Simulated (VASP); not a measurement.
Runs of VASP 6.6.1 on CoW3. The structure is that of space group Pm-3m (No. 221), or close to it. The cells are those of the table. 

| cell | further INCAR settings | gap on the mesh (eV) | pressure (GPa) |
| --- | --- | --- | --- |
| a = 3.858, b = 3.858, c = 3.955 Å, 4 atoms | ALGO = Fast; EDIFF = 1e-06; NBANDS = 34 | none | -6.4 |
| a = 3.858, b = 3.858, c = 3.665 Å, 4 atoms | ALGO = Fast; EDIFF = 1e-07; NBANDS = 34 | none | 18.0 |
| a = 3.955, b = 3.955, c = 3.762 Å, 4 atoms | ALGO = Fast; EDIFF = 1e-06; NBANDS = 34 | none | -6.1 |
| a = 3.762, b = 3.762, c = 3.665 Å, 4 atoms | ALGO = Fast; EDIFF = 1e-06; NBANDS = 34 | none | (a) |

Alike in all rows: task single point; level PBEsol; potentials or basis VASP PAW PBE potentials, release 64 (Co, W_sv); no spin polarisation; k mesh 12 × 12 × 12; cutoff (eV) 520; smearing gaussian 0.15 eV.

Question: Estimate the missing entries.

Answer: (a) 38.8.

Caveats: the PAW data sets were made with another functional, which shifts forces and pressure a little; spin-orbit coupling is left out, which moves the levels of the heavy elements; the run has no spin polarisation; the cell stands under tension (at least some runs); the cell stands under pressure (at least some runs).

A k mesh can miss the band edges, and the runs leave out spin-orbit coupling on W.

A gap of «none» marks levels without a gap at the run's occupations.

Cost: 4 timed runs behind this (PBEsol single point; inputs of 4 atoms) took 3.9 to 7.7 min of wall time each, on one MPI rank of Intel Xeon 6975P-C (Granite Rapids). Launch command: `mpirun -np 1 vasp_std > vasp.out`. The hosts were shared, so the times are rough.
